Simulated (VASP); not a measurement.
# SnTeS in VASP: settings compared

The runs below take SnTeS through single point, with LDA, r2SCAN.

All numbers are computed with VASP 6.6.1; they aren't measurements. Logs are shortened: lines on timing, memory, paths and dates and some standing lists are left out, and cuts for length are marked.

## (1) The cell of the first run

The cell holds a slab with vacuum, 3 atoms: a = 3.897 Å, b = 3.897 Å, c = 30.149 Å, α = 90.00°, β = 90.00°, γ = 120.00°.

## (2) Single point, LDA

INCAR

```
PREC = Accurate ; ENCUT = 520
EDIFF = 1E-6 ; ISMEAR = -1
SIGMA = 0.02 ; LREAL = False
LASPH = True ; NELM = 60
ALGO = Normal ; ISIF = 2
LWAVE = False ; LCHARG = False
LDIPOL = True ; IDIPOL = 3
DIPOL = 0.5 0.5 0.299 ; NBANDS = 20
```

KPOINTS

```
regular mesh
0
Gamma
  12 12 1
```

POSCAR

```
SnTeS
1.0
    3.8970270274      0.0000000000      0.0000000000
   -1.9485135137      3.3749244050      0.0000000000
    0.0000000000      0.0000000000     30.1487448496
Sn S Te
1 1 1
Direct
    0.0000000000      0.0000000000      0.3031133519
    0.3333333333      0.6666666667      0.3496326583
    0.6666666667      0.3333333333      0.2428136602
```

Potentials or basis: VASP PAW LDA potentials, release 64 (Sn_d, S, Te).

Started as:

```console
$ cat potpaw_LDA.64/Sn_d/POTCAR potpaw_LDA.64/S/POTCAR potpaw_LDA.64/Te/POTCAR > POTCAR
$ mpirun -np 1 vasp_std > vasp.out
```

OUTCAR:

```text
PREC = Accurate
   ENCUT = 520
   EDIFF = 1E-6
   ISMEAR = -1
   LREAL = False
   LASPH = True
   NELM = 60
   ISIF = 2

 ion  position               nearest neighbor table
   1  0.000  0.000  0.303-   2 2.65   2 2.65   2 2.65   3 2.89   3 2.89   3 2.89
   2  0.333  0.667  0.350-   1 2.65   1 2.65   1 2.65
   3  0.667  0.333  0.243-   1 2.89   1 2.89   1 2.89

  LATTYP: Found a hexagonal cell.
 ALAT       =     3.8970270274
 C/A-ratio  =     7.7363448181

  Lattice vectors:

 A1 = (   3.8970270274,   0.0000000000,   0.0000000000)
 A2 = (  -1.9485135137,   3.3749244050,   0.0000000000)
 A3 = (   0.0000000000,   0.0000000000,  30.1487448496)

Analysis of symmetry for initial positions (statically):
=====================================================================
 Subroutine PRICEL returns:
 Original cell was already a primitive cell.

 Routine SETGRP: Setting up the symmetry group for a
 hexagonal supercell.

 Subroutine GETGRP returns: Found  6 space group operations
 (whereof  6 operations were pure point group operations)
 out of a pool of 24 trial point group operations.

The static configuration has the point symmetry C_3v.

Analysis of symmetry for dynamics (positions and initial velocities):
=====================================================================
 Subroutine PRICEL returns:
 Original cell was already a primitive cell.

 Routine SETGRP: Setting up the symmetry group for a
 hexagonal supercell.

 Subroutine GETGRP returns: Found  6 space group operations
 (whereof  6 operations were pure point group operations)
 out of a pool of 24 trial point group operations.

The dynamic configuration has the point symmetry C_3v.

 Subroutine INISYM returns: Found  6 space group operations
 (whereof  6 operations are pure point group operations),
 and found     1 'primitive' translations

----------------------------------------------------------------------------------------

                                     Primitive cell

  volume of cell :     396.5215

  direct lattice vectors                    reciprocal lattice vectors
     3.897027027  0.000000000  0.000000000     0.256605867  0.148151467  0.000000000
    -1.948513514  3.374924405  0.000000000     0.000000000  0.296302933  0.000000000
     0.000000000  0.000000000 30.148744850     0.000000000  0.000000000  0.033168877

  length of vectors
     3.897027027  3.897027027 30.148744850     0.296302933  0.296302933  0.033168877

  position of ions in fractional coordinates (direct lattice)
     0.000000000  0.000000000  0.303113352
     0.333333333  0.666666667  0.349632658
     0.666666667  0.333333333  0.242813660

  ion indices of the primitive-cell ions
   primitive index   ion index
                 1           1
                 2           2
                 3           3

----------------------------------------------------------------------------------------

 KPOINTS: regular mesh

Automatic generation of k-mesh.
 Grid dimensions read from file:
 generate k-points for:   12   12    1

 Generating k-lattice:

  Cartesian coordinates                     Fractional coordinates (reciprocal lattice)
     0.021383822  0.012345956  0.000000000     0.083333333 -0.000000000  0.000000000
     0.000000000  0.024691911  0.000000000     0.000000000  0.083333333  0.000000000
     0.000000000  0.000000000  0.033168877     0.000000000  0.000000000  1.000000000

  Length of vectors
     0.024691911  0.024691911  0.033168877

  Shift w.r.t. Gamma in fractional coordinates (k-lattice)
     0.000000000  0.000000000  0.000000000

 Subroutine IBZKPT returns following result:
 ===========================================

 Found     19 irreducible k-points:

 Following reciprocal coordinates:
            Coordinates               Weight
  0.000000  0.000000  0.000000      1.000000
  0.083333 -0.000000  0.000000      6.000000
  0.166667 -0.000000  0.000000      6.000000
  0.250000 -0.000000  0.000000      6.000000
  0.333333  0.000000  0.000000      6.000000
  0.416667 -0.000000  0.000000      6.000000
[... 11 lines left out ...]
  0.333333  0.250000  0.000000     12.000000
  0.333333  0.333333  0.000000      2.000000
   k-points           NKPTS =     19   k-points in BZ     NKDIM =     19   number of bands    NBANDS=     20
   number of dos      NEDOS =    301   number of ions     NIONS =      3
   total plane-waves  NPLWV = 201600
   dimension x,y,z NGX =    30 NGY =   30 NGZ =  224
   dimension x,y,z NGXF=    60 NGYF=   60 NGZF=  448
   ions per type =               1   1   1
   NGX,Y,Z   is equivalent  to a cutoff of  12.80, 12.80, 12.35 a.u.
   NGXF,Y,Z  is equivalent  to a cutoff of  25.60, 25.60, 24.70 a.u.
 SYSTEM =  unknown system
   PREC   = accura    normal or accurate (medium, high low for compatibility)
   ISTART =      0    job   : 0-new  1-cont  2-samecut
   ICHARG =      2    charge: 1-file 2-atom 10-const
   ISPIN  =      1    spin polarized calculation?
   LNONCOLLINEAR =      F non collinear calculations
   LSORBIT =      F    spin-orbit coupling
   LASPH  =      T    aspherical Exc in radial PAW
   ENCUT  =  520.0 eV  38.22 Ry    6.18 a.u.   7.25  7.25 56.06*2*pi/ulx,y,z
   NELM   =     60;   NELMIN=  2; NELMDL= -5     # of ELM steps
   EDIFF  = 0.1E-05   stopping-criterion for ELM
   LREAL  =      F    real-space projection
   EDIFFG = 0.1E-04   stopping-criterion for IOM
   NSW    =      0    number of steps for IOM
   IBRION =     -1    ionic relax: 0-MD 1-quasi-New 2-CG
   NFREE  =      0    steps in history (QN), initial steepest desc. (CG)
   ISIF   =      2    stress and relaxation
   ISYM   =      2    0-nonsym 1-usesym 2-fastsym
   POTIM  = 0.5000    time-step for ionic-motion
   TEBEG  =    0.0;   TEEND  =   0.0 temperature during run
   PSTRESS=    0.0 pullay stress
   NELECT =      26.0000    total number of electrons
   NUPDOWN=      -1.0000    fix difference up-down
   EMIN   =  10.00;   EMAX   =-10.00  energy-range for DOS
   EFERMI =   0.00;   METHOD = LEGACY
   ISMEAR =    -1;   SIGMA  =   0.02  broadening in eV -4-tet -1-fermi 0-gaus
   EFERMI_NEDOS =   21; number of points for ismear=-14 and -15
   IALGO  =     38    algorithm
   IMIX   =      4    mixing-type and parameters
     AMIX     =   0.40;   BMIX     =  1.00
     AMIX_MAG =   1.60;   BMIX_MAG =  1.00
  volume/ion in A,a.u.               =     132.17       891.95
  Fermi-wavevector in a.u.,A,eV,Ry     =   0.660152  1.247506  5.929422  0.435800
  Thomas-Fermi vector in A             =   1.732510
   LORBIT       =      0    0 simple, 1 ext, 2 COOP (PROOUT), +10 PAW based schemes
   GGA     = CA    functional components
   LHFCALC =     F    Hartree Fock is set to
   AEXX    =    0.0000 exact exchange contribution
   IVDW    =     0    specifies the selected vdW correction
   LEPSILON=     F    determine dielectric tensor
   LRPA    =     F    only Hartree local field effects (RPA)
 non-spin polarized calculation
  energy-cutoff  :      520.00
  volume of cell :      396.52
 maximum number of plane-waves:     10719
 NGX is ok and might be reduce to    30
   NGX = 15   NGY = 15   NGZ =113

 number of electron      26.0000006 magnetization

 dipolmoment           0.000000      0.000000      0.050797 electrons x Angstroem

 Free energy of the ion-electron system (eV)
  ---------------------------------------------------
  ext. energy  EPLUGINS =         0.00000000
  ---------------------------------------------------
  free energy    TOTEN  =       -13.23231953 eV

  energy without entropy =      -13.23121315  energy(sigma->0) =      -13.23176634

 E-fermi :  -3.2538     XC(G=0):  -2.3967

 val. band max:       -3.2826058157   @ k =   0.4167  -0.0000   0.0000
 cond. band min:      -3.1842098835   @ k =   0.0833  -0.0000   0.0000
 fundamental gap:      0.0983959322
 Fermi energy:        -3.2537658306

 k-point     1 :       0.0000    0.0000    0.0000
  band No.  band energies     occupation
      1     -24.8966      2.00000
      2     -24.8966      2.00000
      3     -24.8662      2.00000
      4     -24.8533      2.00000
      5     -24.8533      2.00000
      6     -16.8109      2.00000
[... 12 lines left out ...]
     19       2.1546      0.00000
     20       2.2181      0.00000

 k-point     2 :       0.0833   -0.0000    0.0000
  band No.  band energies     occupation
      1     -24.8990      2.00000
      2     -24.8947      2.00000
      3     -24.8645      2.00000
      4     -24.8544      2.00000
      5     -24.8528      2.00000
      6     -16.7469      2.00000
[... 12 lines left out ...]
     19       2.2454      0.00000
     20       2.3198      0.00000

 k-point     3 :       0.1667   -0.0000    0.0000
  band No.  band energies     occupation
      1     -24.9060      2.00000
      2     -24.8901      2.00000
      3     -24.8613      2.00000
      4     -24.8557      2.00000
      5     -24.8508      2.00000
      6     -16.5606      2.00000
[... 12 lines left out ...]
     19       2.4248      0.00000
     20       2.6348      0.00000

 k-point     4 :       0.2500   -0.0000    0.0000
  band No.  band energies     occupation
      1     -24.9162      2.00000
      2     -24.8854      2.00000
      3     -24.8635      2.00000
      4     -24.8504      2.00000
      5     -24.8465      2.00000
      6     -16.2725      2.00000
[... 314 lines left out ...]
 k-point    18 :       0.3333    0.2500    0.0000
  band No.  band energies     occupation
      1     -24.9201      2.00000
      2     -24.8984      2.00000
      3     -24.8570      2.00000
      4     -24.8450      2.00000
      5     -24.8375      2.00000
      6     -15.3663      2.00000
[... 12 lines left out ...]
     19       4.0362      0.00000
     20       4.4071      0.00000

 k-point    19 :       0.3333    0.3333    0.0000
  band No.  band energies     occupation
      1     -24.9139      2.00000
      2     -24.9053      2.00000
      3     -24.8502      2.00000
      4     -24.8487      2.00000
      5     -24.8397      2.00000
      6     -15.3073      2.00000
[... 12 lines left out ...]
     19       4.0411      0.00000
     20       4.6213      0.00000

------------------------ aborting loop because EDIFF is reached ----------------------------------------

 vacuum level on the upper side and lower side of the slab       (xc-potential included)         0.337        -0.350

  FORCE on cell =-STRESS in cart. coord.  units (eV):
  Direction    XX          YY          ZZ          XY          YZ          ZX
  --------------------------------------------------------------------------------------
  -------------------------------------------------------------------------------------
  Total       -1.5559204     -1.5559204     -0.1497850     -0.0000000      0.0000000      0.0000000
  in kB       -6.2868231     -6.2868232     -0.6052183     -0.0000000      0.0000000      0.0000000
  external PRESSURE =      -4.3929549 kB  Pullay stress =       0.0000000 kB

 VOLUME and BASIS-vectors are now :
 -----------------------------------------------------------------------------
  energy-cutoff  :      520.00
  volume of cell :      396.52
      direct lattice vectors                 reciprocal lattice vectors
     3.897027027  0.000000000  0.000000000     0.256605867  0.148151467  0.000000000
    -1.948513514  3.374924405  0.000000000     0.000000000  0.296302933  0.000000000
     0.000000000  0.000000000 30.148744850     0.000000000  0.000000000  0.033168877

 POSITION                                       TOTAL-FORCE (eV/Angst)
 -----------------------------------------------------------------------------------
      0.00000      0.00000      9.13849        -0.000000      0.000000      0.230820
     -0.00000      2.24995     10.54099        -0.000000     -0.000000     -0.171304
      1.94851      1.12497      7.32053         0.000000      0.000000     -0.059516
 -----------------------------------------------------------------------------------
    total drift:                                0.000000      0.000000      0.001495

  FREE ENERGIE OF THE ION-ELECTRON SYSTEM (eV)
  ---------------------------------------------------
  free  energy   TOTEN  =       -13.2323195296 eV

  energy  without entropy=      -13.2312131526  energy(sigma->0) =      -13.23176634

 vacuum level on the upper side and lower side of the slab         2.658         1.960
```

It took 6.2 min on 1 thread of Intel Xeon 8259CL, shared host; peak memory 0.47 GiB.

What came out:

```
Free energy            : -13.2323 eV
Largest force          : 0.231 eV/Å
Band gap on the k mesh : zero (bands 13 and 14 overlap by 0.31 eV)
```

Forces on the atoms (eV/Å):
```
Sn   0.000  0.000  0.231
S    0.000  0.000 -0.171
Te   0.000  0.000 -0.060
```

Levels at points of the mesh, in eV from the Fermi level:
```tsv
k point	band 11	band 12	band 13	band 14	band 15	band 16
(0.00, 0.00, 0.00)	-1.72	0.14	0.14	0.49	2.82	3.62
(0.50, 0.00, 0.00)	-2.83	-1.30	-0.68	-0.17	3.25	4.28
```

Caveat: spin-orbit coupling is left out, which moves the levels of the heavy elements.

## (3) Single point, r2SCAN

POSCAR is that of step 2.

INCAR.step1

```
SYSTEM = SnTeS
ALGO = Normal
DIPOL = 0.5 0.5 0.299
EDIFF = 1E-4
ENCUT = 520
GGA = PE
IDIPOL = 3
ISMEAR = -1
LASPH = .True.
LCHARG = .False.
LDIPOL = .True.
LREAL = .False.
LWAVE = .True.
NBANDS = 20
NELM = 60
PREC = Accurate
SIGMA = 0.02
```

INCAR.step2

```
SYSTEM = SnTeS
ALGO = Normal
DIPOL = 0.5 0.5 0.299
EDIFF = 1E-6
ENCUT = 520
IDIPOL = 3
ISIF = 2
ISMEAR = -1
ISTART = 1
LASPH = .True.
LCHARG = .False.
LDIPOL = .True.
LMIXTAU = .True.
LREAL = .False.
LWAVE = .False.
METAGGA = R2SCAN
NBANDS = 20
NELM = 60
PREC = Accurate
SIGMA = 0.02
```

KPOINTS

```
k-points
0
Gamma
  12 12 1
  0 0 0
```

Potentials or basis: VASP PAW PBE potentials, release 64 (Sn_d, S, Te).

Started as:

```console
$ cat potpaw_PBE.64/Sn_d/POTCAR potpaw_PBE.64/S/POTCAR potpaw_PBE.64/Te/POTCAR > POTCAR
$ cp INCAR.step1 INCAR
$ mpirun -np 1 vasp_std > vasp.out
$ cp INCAR.step2 INCAR
$ mpirun -np 1 vasp_std > vasp.out
```

Wall time 39 min (1 thread of Intel Xeon 8259CL, shared host); peak memory 0.63 GiB.

Results (log left out):

| Quantity | Value |
| --- | --- |
| Free energy | -58.7390 eV |
| Largest force | 0.019 eV/Å |
| Band gap on the k mesh | zero (bands 13 and 14 overlap by 0.09 eV) |

Forces on the atoms (eV/Å):
```
Sn   0.000  0.000  0.012
S    0.000  0.000  0.008
Te   0.000  0.000 -0.019
```

Levels at points of the mesh, in eV from the Fermi level:
| k point | band 11 | band 12 | band 13 | band 14 | band 15 | band 16 |
| --- | --- | --- | --- | --- | --- | --- |
| (0.00, 0.00, 0.00) | -1.96 | 0.04 | 0.04 | 0.76 | 3.32 | 3.87 |
| (0.50, 0.00, 0.00) | -3.08 | -1.51 | -0.84 | -0.05 | 3.64 | 4.67 |

Caveat: the PAW data sets were made with another functional, which shifts forces and pressure a little; spin-orbit coupling is left out, which moves the levels of the heavy elements.

The gap in the log of VASP goes by the Fermi energy; the results here count the filled bands.